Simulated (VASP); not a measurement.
# ZnBi3 (Pm-3m) in VASP: further runs

ZnBi3 is run at these levels: PBE; tasks: single point, relaxation of cell and atoms.

All numbers are computed with VASP 6.6.1; they aren't measurements. Logs are shortened: lines on timing, memory, paths and dates and some standing lists are left out, and cuts for length are marked.

## 1. The cell of the first run

It takes space group Pm-3m (No. 221, cubic). Conventional cell: a = 4.895 Å, b = 4.895 Å, c = 4.895 Å, α = 90.00°, β = 90.00°, γ = 90.00°. Zn (site symmetry m-3m) has 12 Bi at 3.46 Å within 4.5 Å. Bi (site symmetry 4/mmm) has 4 Zn at 3.46 Å and 8 Bi at 3.46 Å within 4.5 Å.

## 2. Single point, PBE

INCAR reads:

```
SYSTEM = ZnBi3
ALGO     = Normal         ! electronic algorithm
EDIFF    = 1E-6           ! SCF threshold, eV
ENCUT    = 500            ! plane-wave cutoff, eV
GGA      = PE             ! functional
GGA_COMPAT= .False.      
ISIF     = 2              ! what is computed and relaxed
ISMEAR   = 0              ! smearing method
LASPH    = .True.         ! aspherical terms in the spheres
LCHARG   = .False.        ! write CHGCAR
LREAL    = .False.        ! projectors in reciprocal space
LWAVE    = .False.        ! write WAVECAR
NBANDS   = 36             ! bands
NELM     = 120            ! most SCF steps
PREC     = Accurate       ! precision mode
SIGMA    = 0.1            ! smearing width, eV
```

KPOINTS reads:

```
k-points
0
Gamma
  4 4 4
  0 0 0
```

POSCAR reads:

```
ZnBi3
1.0
    4.8948831063      0.0000000000      0.0000000000
    0.0000000000      4.8948831063      0.0000000000
    0.0000000000      0.0000000000      4.8948831063
Zn Bi
1 3
Direct
    0.0000000000      0.0000000000      0.0000000000
    0.0000000000      0.5000000000      0.5000000000
    0.5000000000      0.0000000000      0.5000000000
    0.5000000000      0.5000000000      0.0000000000
```

Potentials or basis: VASP PAW PBE potentials, release 64 (Zn, Bi_d).

Started as:

```bash
> cat potpaw_PBE.64/Zn/POTCAR potpaw_PBE.64/Bi_d/POTCAR > POTCAR
> mpirun -np 1 vasp_std > vasp.out
```

OUTCAR:

```text
SYSTEM = ZnBi3
   EDIFF = 1E-6
   ENCUT = 500
   GGA = PE
   ISIF = 2
   ISMEAR = 0
   LASPH = .True.
   LREAL = .False.
   NELM = 120
   PREC = Accurate

 ion  position               nearest neighbor table
   1  0.000  0.000  0.000-   2 3.46   3 3.46   4 3.46   2 3.46   3 3.46   2 3.46   4 3.46   2 3.46
                             3 3.46   4 3.46   3 3.46   4 3.46
   2  0.000  0.500  0.500-   1 3.46   3 3.46   4 3.46   1 3.46   4 3.46   1 3.46   3 3.46   1 3.46
                             3 3.46   4 3.46   4 3.46   3 3.46
   3  0.500  0.000  0.500-   1 3.46   2 3.46   4 3.46   1 3.46   4 3.46   2 3.46   4 3.46   4 3.46
                             1 3.46   2 3.46   1 3.46   2 3.46
   4  0.500  0.500  0.000-   1 3.46   2 3.46   3 3.46   2 3.46   3 3.46   1 3.46   3 3.46   3 3.46
                             1 3.46   2 3.46   2 3.46   1 3.46

  LATTYP: Found a simple cubic cell.
 ALAT       =     4.8948831063

  Lattice vectors:

 A1 = (   4.8948831063,   0.0000000000,   0.0000000000)
 A2 = (   0.0000000000,   4.8948831063,   0.0000000000)
 A3 = (   0.0000000000,   0.0000000000,   4.8948831063)

Analysis of symmetry for initial positions (statically):
=====================================================================
 Subroutine PRICEL returns:
 Original cell was already a primitive cell.

 Routine SETGRP: Setting up the symmetry group for a
 simple cubic supercell.

 Subroutine GETGRP returns: Found 48 space group operations
 (whereof 48 operations were pure point group operations)
 out of a pool of 48 trial point group operations.

The static configuration has the point symmetry O_h .

Analysis of symmetry for dynamics (positions and initial velocities):
=====================================================================
 Subroutine PRICEL returns:
 Original cell was already a primitive cell.

 Routine SETGRP: Setting up the symmetry group for a
 simple cubic supercell.

 Subroutine GETGRP returns: Found 48 space group operations
 (whereof 48 operations were pure point group operations)
 out of a pool of 48 trial point group operations.

The dynamic configuration has the point symmetry O_h .

 Subroutine INISYM returns: Found 48 space group operations
 (whereof 48 operations are pure point group operations),
 and found     1 'primitive' translations

----------------------------------------------------------------------------------------

                                     Primitive cell

  volume of cell :     117.2808

  direct lattice vectors                    reciprocal lattice vectors
     4.894883106  0.000000000  0.000000000     0.204294971  0.000000000  0.000000000
     0.000000000  4.894883106  0.000000000     0.000000000  0.204294971  0.000000000
     0.000000000  0.000000000  4.894883106     0.000000000  0.000000000  0.204294971

  length of vectors
     4.894883106  4.894883106  4.894883106     0.204294971  0.204294971  0.204294971

  position of ions in fractional coordinates (direct lattice)
     0.000000000  0.000000000  0.000000000
     0.000000000  0.500000000  0.500000000
     0.500000000  0.000000000  0.500000000
     0.500000000  0.500000000  0.000000000

  ion indices of the primitive-cell ions
   primitive index   ion index
                 1           1
                 2           2
                 3           3
                 4           4

----------------------------------------------------------------------------------------

 KPOINTS: k-points

Automatic generation of k-mesh.
 Grid dimensions read from file:
 generate k-points for:    4    4    4

 Generating k-lattice:

  Cartesian coordinates                     Fractional coordinates (reciprocal lattice)
     0.051073743  0.000000000  0.000000000     0.250000000  0.000000000  0.000000000
     0.000000000  0.051073743  0.000000000     0.000000000  0.250000000  0.000000000
     0.000000000  0.000000000  0.051073743     0.000000000  0.000000000  0.250000000

  Length of vectors
     0.051073743  0.051073743  0.051073743

  Shift w.r.t. Gamma in fractional coordinates (k-lattice)
     0.000000000  0.000000000  0.000000000

 Subroutine IBZKPT returns following result:
 ===========================================

 Found     10 irreducible k-points:

 Following reciprocal coordinates:
            Coordinates               Weight
  0.000000  0.000000  0.000000      1.000000
  0.250000  0.000000  0.000000      6.000000
  0.500000  0.000000  0.000000      3.000000
  0.250000  0.250000  0.000000     12.000000
  0.500000  0.250000  0.000000     12.000000
  0.500000  0.500000  0.000000      3.000000
  0.250000  0.250000  0.250000      8.000000
  0.500000  0.250000  0.250000     12.000000
  0.500000  0.500000  0.250000      6.000000
  0.500000  0.500000  0.500000      1.000000
   k-points           NKPTS =     10   k-points in BZ     NKDIM =     10   number of bands    NBANDS=     36
   number of dos      NEDOS =    301   number of ions     NIONS =      4
   total plane-waves  NPLWV =  46656
   dimension x,y,z NGX =    36 NGY =   36 NGZ =   36
   dimension x,y,z NGXF=    72 NGYF=   72 NGZF=   72
   ions per type =               1   3
   NGX,Y,Z   is equivalent  to a cutoff of  12.23, 12.23, 12.23 a.u.
   NGXF,Y,Z  is equivalent  to a cutoff of  24.45, 24.45, 24.45 a.u.
 SYSTEM =  ZnBi3
   PREC   = accura    normal or accurate (medium, high low for compatibility)
   ISTART =      0    job   : 0-new  1-cont  2-samecut
   ICHARG =      2    charge: 1-file 2-atom 10-const
   ISPIN  =      1    spin polarized calculation?
   LNONCOLLINEAR =      F non collinear calculations
   LSORBIT =      F    spin-orbit coupling
   LASPH  =      T    aspherical Exc in radial PAW
   ENCUT  =  500.0 eV  36.75 Ry    6.06 a.u.   8.92  8.92  8.92*2*pi/ulx,y,z
   NELM   =    120;   NELMIN=  2; NELMDL= -5     # of ELM steps
   EDIFF  = 0.1E-05   stopping-criterion for ELM
   LREAL  =      F    real-space projection
   EDIFFG = 0.1E-04   stopping-criterion for IOM
   NSW    =      0    number of steps for IOM
   IBRION =     -1    ionic relax: 0-MD 1-quasi-New 2-CG
   NFREE  =      0    steps in history (QN), initial steepest desc. (CG)
   ISIF   =      2    stress and relaxation
   ISYM   =      2    0-nonsym 1-usesym 2-fastsym
   POTIM  = 0.5000    time-step for ionic-motion
   TEBEG  =    0.0;   TEEND  =   0.0 temperature during run
   PSTRESS=    0.0 pullay stress
   NELECT =      57.0000    total number of electrons
   NUPDOWN=      -1.0000    fix difference up-down
   EMIN   =  10.00;   EMAX   =-10.00  energy-range for DOS
   EFERMI =   0.00;   METHOD = LEGACY
   ISMEAR =     0;   SIGMA  =   0.10  broadening in eV -4-tet -1-fermi 0-gaus
   EFERMI_NEDOS =   21; number of points for ismear=-14 and -15
   IALGO  =     38    algorithm
   IMIX   =      4    mixing-type and parameters
     AMIX     =   0.40;   BMIX     =  1.00
     AMIX_MAG =   1.60;   BMIX_MAG =  1.00
  volume/ion in A,a.u.               =      29.32       197.86
  Fermi-wavevector in a.u.,A,eV,Ry     =   1.287135  2.432333 22.540999  1.656717
  Thomas-Fermi vector in A             =   2.419168
   LORBIT       =      0    0 simple, 1 ext, 2 COOP (PROOUT), +10 PAW based schemes
   GGA     = PE    functional components
   LHFCALC =     F    Hartree Fock is set to
   AEXX    =    0.0000 exact exchange contribution
   IVDW    =     0    specifies the selected vdW correction
   LEPSILON=     F    determine dielectric tensor
   LRPA    =     F    only Hartree local field effects (RPA)
 non-spin polarized calculation
 Gauss-broadening in eV      SIGMA  =   0.10
  energy-cutoff  :      500.00
  volume of cell :      117.28
 maximum number of plane-waves:      3016
 NGX is ok and might be reduce to    36

 number of electron      56.9999977 magnetization

 Free energy of the ion-electron system (eV)
  ---------------------------------------------------
  ext. energy  EPLUGINS =         0.00000000
  ---------------------------------------------------
  free energy    TOTEN  =       -11.90190848 eV

  energy without entropy =      -11.87761460  energy(sigma->0) =      -11.88976154

 E-fermi :   6.3384     XC(G=0): -10.1013

 val. band max:        6.1793746159   @ k =   0.2500   0.2500   0.2500
 cond. band min:       6.3907946837   @ k =   0.5000   0.2500   0.2500
 fundamental gap:      0.2114200678
 Fermi energy:         6.3384445227

 k-point     1 :       0.0000    0.0000    0.0000
  band No.  band energies     occupation
      1     -16.6820      2.00000
      2     -16.6820      2.00000
      3     -16.6820      2.00000
      4     -16.6532      2.00000
      5     -16.5960      2.00000
      6     -16.5960      2.00000
[... 28 lines left out ...]
     35      11.5515      0.00000
     36      11.5515      0.00000

 k-point     2 :       0.2500    0.0000    0.0000
  band No.  band energies     occupation
      1     -16.6784      2.00000
      2     -16.6478      2.00000
      3     -16.6478      2.00000
      4     -16.6334      2.00000
      5     -16.5941      2.00000
      6     -16.5780      2.00000
[... 28 lines left out ...]
     35      12.3674      0.00000
     36      12.4332      0.00000

 k-point     3 :       0.5000    0.0000    0.0000
  band No.  band energies     occupation
      1     -16.6745      2.00000
      2     -16.6040      2.00000
      3     -16.5907      2.00000
      4     -16.5737      2.00000
      5     -16.5737      2.00000
      6     -16.5559      2.00000
[... 28 lines left out ...]
     35      11.3100      0.00000
     36      11.3100      0.00000

 k-point     4 :       0.2500    0.2500    0.0000
  band No.  band energies     occupation
      1     -16.6519      2.00000
      2     -16.6417      2.00000
      3     -16.6371      2.00000
      4     -16.6100      2.00000
      5     -16.5871      2.00000
      6     -16.5620      2.00000
[... 28 lines left out ...]
     35      10.9397      0.00000
     36      12.6075      0.00000

 k-point     5 :       0.5000    0.2500    0.0000
  band No.  band energies     occupation
      1     -16.6428      2.00000
      2     -16.6104      2.00000
      3     -16.6030      2.00000
      4     -16.5817      2.00000
      5     -16.5723      2.00000
      6     -16.5559      2.00000
[... 28 lines left out ...]
     35      11.0648      0.00000
     36      11.6588      0.00000

 k-point     6 :       0.5000    0.5000    0.0000
  band No.  band energies     occupation
      1     -16.6203      2.00000
      2     -16.6203      2.00000
      3     -16.5855      2.00000
      4     -16.5705      2.00000
      5     -16.5557      2.00000
      6     -16.5557      2.00000
[... 28 lines left out ...]
     35      12.4063      0.00000
     36      12.4063      0.00000

 k-point     7 :       0.2500    0.2500    0.2500
  band No.  band energies     occupation
      1     -16.6477      2.00000
      2     -16.6323      2.00000
      3     -16.6323      2.00000
      4     -16.5898      2.00000
      5     -16.5664      2.00000
      6     -16.5664      2.00000
[... 28 lines left out ...]
     35      12.7270      0.00000
     36      12.7479      0.00000

 k-point     8 :       0.5000    0.2500    0.2500
  band No.  band energies     occupation
      1     -16.6360      2.00000
      2     -16.6114      2.00000
      3     -16.6022      2.00000
      4     -16.6005      2.00000
      5     -16.5917      2.00000
      6     -16.5769      2.00000
[... 28 lines left out ...]
     35      11.1536      0.00000
     36      12.1446      0.00000

 k-point     9 :       0.5000    0.5000    0.2500
  band No.  band energies     occupation
      1     -16.6197      2.00000
      2     -16.6197      2.00000
      3     -16.6082      2.00000
      4     -16.5987      2.00000
      5     -16.5987      2.00000
      6     -16.5932      2.00000
[... 28 lines left out ...]
     35      12.6585      0.00000
     36      12.6585      0.00000

 k-point    10 :       0.5000    0.5000    0.5000
  band No.  band energies     occupation
      1     -16.6220      2.00000
      2     -16.6220      2.00000
      3     -16.6220      2.00000
      4     -16.6168      2.00000
      5     -16.6168      2.00000
      6     -16.6168      2.00000
[... 28 lines left out ...]
     35      13.2820      0.00000
     36      13.2820      0.00000

------------------------ aborting loop because EDIFF is reached ----------------------------------------

  FORCE on cell =-STRESS in cart. coord.  units (eV):
  Direction    XX          YY          ZZ          XY          YZ          ZX
  --------------------------------------------------------------------------------------
  -------------------------------------------------------------------------------------
  Total       -0.0305047     -0.0305047     -0.0305047     -0.0000000     -0.0000000      0.0000000
  in kB       -0.4167254     -0.4167254     -0.4167254     -0.0000000     -0.0000000      0.0000000
  external PRESSURE =      -0.4167254 kB  Pullay stress =       0.0000000 kB

 VOLUME and BASIS-vectors are now :
 -----------------------------------------------------------------------------
  energy-cutoff  :      500.00
  volume of cell :      117.28
      direct lattice vectors                 reciprocal lattice vectors
     4.894883106  0.000000000  0.000000000     0.204294971  0.000000000  0.000000000
     0.000000000  4.894883106  0.000000000     0.000000000  0.204294971  0.000000000
     0.000000000  0.000000000  4.894883106     0.000000000  0.000000000  0.204294971

 POSITION                                       TOTAL-FORCE (eV/Angst)
 -----------------------------------------------------------------------------------
      0.00000      0.00000      0.00000         0.000000      0.000000      0.000000
      0.00000      2.44744      2.44744         0.000000      0.000000      0.000000
      2.44744      0.00000      2.44744         0.000000      0.000000      0.000000
      2.44744      2.44744      0.00000         0.000000      0.000000      0.000000
 -----------------------------------------------------------------------------------
    total drift:                                0.000000      0.000000      0.000000

  FREE ENERGIE OF THE ION-ELECTRON SYSTEM (eV)
  ---------------------------------------------------
  free  energy   TOTEN  =       -11.9019084782 eV

  energy  without entropy=      -11.8776145995  energy(sigma->0) =      -11.88976154
```

Run time: 21 s. Hardware: 1 thread of Intel Xeon 8481C, shared host; peak memory 0.21 GiB.

What came out:

- Free energy: -11.9019 eV
- Pressure: 0.0 GPa
- Band gap on the k mesh: zero (an odd number of electrons rules out a gap without spin polarisation)

Caveat: spin-orbit coupling is left out, which moves the levels of the heavy elements.

## 3. Relaxation of cell and atoms, PBE

This run uses another cell than the first one, of 37.64 Å³/atom.

INCAR reads:

```
PREC     = Accurate       # precision mode
ENCUT    = 500            # plane-wave cutoff, eV
EDIFF    = 1E-7           # SCF threshold, eV
ISMEAR   = 0              # smearing method
SIGMA    = 0.1            # smearing width, eV
LREAL    = False          # projectors in reciprocal space
LASPH    = True           # aspherical terms in the spheres
NELM     = 120            # most SCF steps
ALGO     = Normal         # electronic algorithm
ISIF     = 3              # what is computed and relaxed
LWAVE    = False          # write WAVECAR
LCHARG   = False          # write CHGCAR
GGA      = PE             # functional
IBRION   = 2              # ionic algorithm
NSW      = 80             # ionic steps
EDIFFG   = -0.03          # ionic threshold
GGA_COMPAT= False        
NELMIN   = 4
```

KPOINTS reads:

```
regular mesh
0
Gamma
  4 4 4
```

POSCAR reads:

```
ZnBi3
1.0
    5.3200000000      0.0000000000      0.0000000000
    0.0000000000      5.3200000000      0.0000000000
    0.0000000000      0.0000000000      5.3200000000
Zn Bi
1 3
Direct
    0.0000000000      0.0000000000      0.0000000000
    0.5000000000      0.0000000000      0.0000000000
    0.0000000000      0.0000000000      0.5000000000
    0.0000000000      0.5000000000      0.0000000000
```

Potentials or basis: VASP PAW PBE potentials, release 64 (Zn, Bi_d).

Started as:

```bash
> cat potpaw_PBE.64/Zn/POTCAR potpaw_PBE.64/Bi_d/POTCAR > POTCAR
> mpirun -np 1 vasp_std > vasp.out
```

Run time: 1.8 min. Hardware: 1 thread of Intel Xeon 8481C, shared host; peak memory 0.26 GiB.

The run converged. Its results:

```yaml
Free_energy: -10.4840 eV
Relaxed_volume: 41.28 Å³/atom
Relaxed_cell: a = 5.486 Å, b = 5.486 Å, c = 5.486 Å, α = 90.00°, β = 90.00°, γ = 90.00°
Space_group_after_relaxing_to_0.1_Å: Pm-3m (No. 221)
Energy_gained_by_relaxing: 37.1 meV/atom
Ionic_steps: 3
Pressure_after_relaxing: 0.0 GPa
Band_gap_on_the_k_mesh: zero (an odd number of electrons rules out a gap without spin polarisation)
```

The path:
| step | energy change (eV) | largest force (eV/Å) | pressure (GPa) | volume (Å³) |
| --- | --- | --- | --- | --- |
| 1 | 0.0000 | 0.0000 | 3.55 | 150.57 |
| 2 | -0.1384 | 0.0000 | -0.74 | 169.48 |
| 3 | -0.1485 | 0.0000 | 0.01 | 165.14 |

Final structure:
```
Zn Bi
1.0
     5.48633    0.00000    0.00000
     0.00000    5.48633    0.00000
     0.00000    0.00000    5.48633
Zn Bi
1 3
Direct
  0.00000 0.00000 0.00000
  0.50000 0.00000 0.00000
  0.00000 0.00000 0.50000
  0.00000 0.50000 0.00000
```

Levels at points of the mesh, in eV from the Fermi level:
```csv
k point,band 24,band 25,band 26,band 27,band 28,band 29,band 30,band 31,band 32,band 33
"(0.00, 0.00, 0.00)",-3.60,-3.60,-3.60,-0.98,0.51,0.51,0.51,1.22,1.22,1.22
"(0.50, 0.00, 0.00)",-3.18,-3.14,-3.14,-1.25,-0.49,-0.49,-0.20,1.01,1.01,3.54
"(0.50, 0.50, 0.00)",-4.81,-2.58,-2.56,-0.69,-0.69,-0.39,-0.39,1.85,2.47,4.43
"(0.50, 0.50, 0.50)",-6.89,-2.43,-2.43,-2.43,1.91,1.91,2.52,2.52,2.52,3.05
```

Caveat: spin-orbit coupling is left out, which moves the levels of the heavy elements.

The gap in the log of VASP goes by the Fermi energy; the results here count the filled bands.